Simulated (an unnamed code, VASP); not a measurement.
## Two plane-wave programs on Pt

The input INCAR:

```
SYSTEM = Pt
  PREC = Accurate
  ENCUT = 600
  EDIFF = 1E-6
  ISMEAR = -1
  SIGMA = 0.15
  LREAL = .FALSE.
  LASPH = .TRUE.
  NELM = 100
  ALGO = Fast
  ISIF = 3
  LWAVE = .FALSE.
  LCHARG = .FALSE.
  GGA = PE
  IBRION = 2
  NSW = 80
  EDIFFG = -0.001
```

Contents of KPOINTS:

```
regular mesh
0
G
  28 28 28
  0 0 0
```

The input POSCAR:

```
Pt
1.0
   -1.7003472000      1.7003472000      1.3678842000
    1.7003472000     -1.7003472000      1.3678842000
    1.7003472000      1.7003472000     -1.3678842000
Pt
1
Direct
    0.5000000000      0.5000000000      0.0000000000
```

Input for the unnamed code:

```yaml
crystal:
  lattice:
    - [-1.7003472, 1.7003472, 1.3678842]
    - [1.7003472, -1.7003472, 1.3678842]
    - [1.7003472, 1.7003472, -1.3678842]
  atoms:
    - { symbol: Pt, position: [0.5, 0.5, 0.0] }
basis:
  ecutwfc: 420
kpoints:
  mp_grid: { grid: [28, 28, 28] }
hamiltonian:
  xc: pbe
scf:
  occupations: { method: fermi_dirac, width: 0.15 }
output:
  forces: true
  stress: true
  eigenvalues: true
relax:
  adjacent_minimum: "off"
  f_tol: 0.001
  max_steps: 60
  cell: { stress_tol: 0.01 }
```

Alike in both runs: task relaxation of cell and atoms; functional PBE; k mesh 28 × 28 × 28; occupations fermi-dirac, width 0.15 eV; no spin polarisation.

|  | VASP | unnamed code |
| --- | --- | --- |
| version | VASP 6.6.1 | unnamed code |
| potentials or method | VASP PAW PBE potentials, release 64 (Pt) | scalar-relativistic, plane waves, PAW |
| plane-wave cutoff (eV) | 600 | 420 |
| valence electrons in the cell | 10 | 18 |

```csv
,VASP,unnamed code,unnamed code less VASP
"gap on the k mesh at the Fermi level, each at its own relaxed structure (eV)",none,none,-
relaxed volume (Å³/atom),15.84,15.86,+0.028
relaxed length of the cell vector where the two differ most in proportion (Å),2.767,2.769,+0.0017
```

A gap of «none» marks a metal or a gap that the smearing closes. VASP's potentials hold 10 valence electrons a cell and the unnamed code's 18, so a difference there can come from the potentials and not from the codes.

Spin-orbit coupling is off throughout.

Run times:

|  | unnamed code | VASP |
| --- | --- | --- |
| wall time | 52 s | not given |
| run on | 1 thread | 1 core |
| processor | Intel Xeon 6975P-C (Granite Rapids) | Intel Xeon 8259CL |
| launch command | `dft run input.yaml --threads 1 --pin off --max-ram 3072MiB --backend cpu --events-out ev --progress --plain --runs-dir out` | `mpirun -np 1 vasp_std > vasp.out` |

Each run was timed once on a host shared with other jobs, which can slow it. The unnamed code's time covers its whole relaxation, of 5 steps. The unnamed code was a development build. These times show the scale of the cost.
